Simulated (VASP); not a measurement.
Crystal: CdO.

```
CELL_PARAMETERS angstrom
0.00000 2.34950 2.34950
2.34950 0.00000 2.34950
2.34950 2.34950 0.00000
ATOMIC_POSITIONS crystal
Cd 0.00000 0.00000 0.00000
O 0.50000 0.50000 0.50000
```

Base run:

| Item | Value |
| --- | --- |
| Program | VASP 6.6.1 |
| Functional | revPBE |
| Dispersion | D4 |
| Potentials or basis | VASP PAW PBE potentials, release 64 (Cd, O) |
| Cutoff | 600 eV |
| k mesh | 10 × 10 × 10 |
| Occupations | fermi-dirac, width 0.05 eV |
| Spin | no spin polarisation |

Its results: band gap on the k mesh zero (bands 9 and 10 overlap by 0.37 eV); pressure 3.9 GPa.

The run is repeated on the same cell with these changes: functional from revPBE to PBE exchange alone; dispersion from D4 to none. What comes out?

Band gap on the k mesh zero (bands 9 and 10 overlap by 0.29 eV); pressure 25.3 GPa.

Several settings changed at once.

Caveats: the cell stands under pressure; semilocal functionals underestimate gaps, so a narrow gap can read as zero; the PAW data sets were made with another functional, which shifts forces and pressure a little (at least some runs).

Time and hardware: two timed runs behind this (inputs of 2 atoms) took 20 s of wall time each, on one MPI rank of AMD EPYC 9R14 (Zen 4). Of these: revPBE+D4 single point, 20 s. Launch command: `mpirun -np 1 vasp_std > vasp.out`. The hosts were shared with other jobs.
